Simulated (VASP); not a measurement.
# Fe (P6_3/mmc) in VASP: notebook, part 2 of 2

VASP 6.6.1. The steps go on from the part before.

**3. Single point, PBEsol**

Contents of INCAR:

```
PREC = Accurate
ENCUT = 520
EDIFF = 1E-6
ISMEAR = 0
SIGMA = 0.15
LREAL = F
LASPH = T
NELM = 80
ALGO = Fast
ISIF = 2
LWAVE = F
LCHARG = F
GGA = PS
NBANDS = 15
```

Contents of KPOINTS:

```
regular mesh
0
Gamma
  24 24 12
```

Contents of POSCAR:

```
Fe
1.0
    2.4341575853      0.0000000000      0.0000000000
   -1.2170787927      2.1080423057      0.0000000000
    0.0000000000      0.0000000000      3.8419344700
Fe
2
Direct
    0.3333333333      0.6666666667      0.2500000000
    0.6666666667      0.3333333333      0.7500000000
```

Potentials or basis: VASP PAW PBE potentials, release 64 (Fe).

Launch:

```bash
$ cat potpaw_PBE.64/Fe/POTCAR > POTCAR
$ mpirun -np 1 vasp_std > vasp.out
```

OUTCAR:

```text
PREC = Accurate
   ENCUT = 520
   EDIFF = 1E-6
   ISMEAR = 0
   LREAL = F
   LASPH = T
   NELM = 80
   ISIF = 2
   GGA = PS

 ion  position               nearest neighbor table
   1  0.333  0.667  0.250-   2 2.38   2 2.38   2 2.38   2 2.38   2 2.38   2 2.38
   2  0.667  0.333  0.750-   1 2.38   1 2.38   1 2.38   1 2.38   1 2.38   1 2.38

  LATTYP: Found a hexagonal cell.
 ALAT       =     2.4341575853
 C/A-ratio  =     1.5783425417

  Lattice vectors:

 A1 = (   2.4341575853,   0.0000000000,   0.0000000000)
 A2 = (  -1.2170787927,   2.1080423057,   0.0000000000)
 A3 = (   0.0000000000,   0.0000000000,   3.8419344700)

Analysis of symmetry for initial positions (statically):
=====================================================================
 Subroutine PRICEL returns:
 Original cell was already a primitive cell.

 Routine SETGRP: Setting up the symmetry group for a
 hexagonal supercell.

 Subroutine GETGRP returns: Found 24 space group operations
 (whereof 12 operations were pure point group operations)
 out of a pool of 24 trial point group operations.

The static configuration has the point symmetry D_3d.
 The point group associated with its full space group is D_6h.

Analysis of symmetry for dynamics (positions and initial velocities):
=====================================================================
 Subroutine PRICEL returns:
 Original cell was already a primitive cell.

 Routine SETGRP: Setting up the symmetry group for a
 hexagonal supercell.

 Subroutine GETGRP returns: Found 24 space group operations
 (whereof 12 operations were pure point group operations)
 out of a pool of 24 trial point group operations.

The dynamic configuration has the point symmetry D_3d.
 The point group associated with its full space group is D_6h.

 Subroutine INISYM returns: Found 24 space group operations
 (whereof 12 operations are pure point group operations),
 and found     1 'primitive' translations

----------------------------------------------------------------------------------------
[... 124 lines left out ...]
 non-spin polarized calculation
 RMM-DIIS sequential band-by-band and
 Gauss-broadening in eV      SIGMA  =   0.15
  energy-cutoff  :      520.00
  volume of cell :       19.71
 maximum number of plane-waves:       549
   NGX =  9   NGY =  9   NGZ = 15

 number of electron      16.0000009 magnetization

 Free energy of the ion-electron system (eV)
  ---------------------------------------------------
  ext. energy  EPLUGINS =         0.00000000
  ---------------------------------------------------
  free energy    TOTEN  =       -17.88396729 eV

  energy without entropy =      -17.85639984  energy(sigma->0) =      -17.87018356

 E-fermi :   7.1222     XC(G=0): -14.1483

 val. band max:        7.1167097358   @ k =   0.1667   0.1250   0.2500
 cond. band min:       7.1224470575   @ k =   0.2500   0.0417   0.1667
 fundamental gap:      0.0057373217
 Fermi energy:         7.1221743032

 k-point     1 :       0.0000    0.0000    0.0000
  band No.  band energies     occupation
      1      -2.0271      2.00000
      2       1.9618      2.00000
      3       5.3796      2.00000
      4       5.3796      2.00000
      5       5.5264      2.00000
      6       5.8751      2.00000
      7       5.8751      2.00000
      8       6.2274      2.00000
      9       6.2274      2.00000
     10       7.6669      0.00000
     11       7.8745      0.00000
     12       7.8745      0.00000
     13      16.2398      0.00000
     14      29.2632      0.00000
[... 401 lines left out ...]
      2       2.5274      2.00000
      3       2.7745      2.00000
      4       4.9068      2.00000
      5       5.0492      2.00000
      6       5.5243      2.00000
      7       6.0048      2.00000
      8       7.9791      0.00000
      9       8.1707      0.00000
     10       8.2530      0.00000
     11       9.8482      0.00000
     12      12.3282      0.00000
     13      18.6426      0.00000
     14      19.4229      0.00000
     15      22.5946      0.00000

 [... further k-points ...]

------------------------ aborting loop because EDIFF is reached ----------------------------------------

  FORCE on cell =-STRESS in cart. coord.  units (eV):
  Direction    XX          YY          ZZ          XY          YZ          ZX
  --------------------------------------------------------------------------------------
  -------------------------------------------------------------------------------------
  Total       -0.2229613     -0.2229613     -0.1422131      0.0000000      0.0000000      0.0000000
  in kB      -18.1201630    -18.1201630    -11.5577177      0.0000000      0.0000000      0.0000000
  external PRESSURE =     -15.9326812 kB  Pullay stress =       0.0000000 kB

 VOLUME and BASIS-vectors are now :
 -----------------------------------------------------------------------------
  energy-cutoff  :      520.00
  volume of cell :       19.71
      direct lattice vectors                 reciprocal lattice vectors
     2.434157585  0.000000000  0.000000000     0.410819746  0.237186891  0.000000000
    -1.217078793  2.108042306  0.000000000     0.000000000  0.474373781  0.000000000
     0.000000000  0.000000000  3.841934470     0.000000000  0.000000000  0.260285543

 POSITION                                       TOTAL-FORCE (eV/Angst)
 -----------------------------------------------------------------------------------
     -0.00000      1.40536      0.96048         0.000000     -0.000000      0.000000
      1.21708      0.70268      2.88145        -0.000000      0.000000      0.000000
 -----------------------------------------------------------------------------------
    total drift:                                0.000000     -0.000000     -0.000000

  FREE ENERGIE OF THE ION-ELECTRON SYSTEM (eV)
  ---------------------------------------------------
  free  energy   TOTEN  =       -17.8839672893 eV

  energy  without entropy=      -17.8563998395  energy(sigma->0) =      -17.87018356
```

stdout:

```text
POSCAR found type information on POSCAR Fe
 POSCAR found :  1 types and       2 ions
 scaLAPACK will be used
 -----------------------------------------------------------------------------
|                                                                             |
|                                                                             |
|     You enforced a specific xc type in the INCAR file but a different       |
|     I HOPE YOU KNOW WHAT YOU ARE DOING!                                     |
|                                                                             |
 -----------------------------------------------------------------------------

 LDA part: xc-table for (Slater+PW92), standard interpolation
 POSCAR, INCAR and KPOINTS ok, starting setup
 FFT: planning ... GRIDC
 FFT: planning ... GRID_SOFT
 FFT: planning ... GRID
 WAVECAR not read
 entering main loop
```

Run time: 2.2 min. Hardware: 1 thread of Intel Xeon Platinum 8175M at 2.50GHz (Skylake/Cascade Lake), shared host; peak memory 0.21 GiB.

What came out:

```yaml
Free_energy: -17.8840 eV
Pressure: -1.6 GPa
Band_gap_on_the_k_mesh: zero (bands 8 and 9 overlap by 1.97 eV)
```

Caveat: the PAW data sets were made with another functional, which shifts forces and pressure a little; the run has no spin polarisation. Spin polarisation is off, so any magnetic state and its effect on volume and gap are missing.
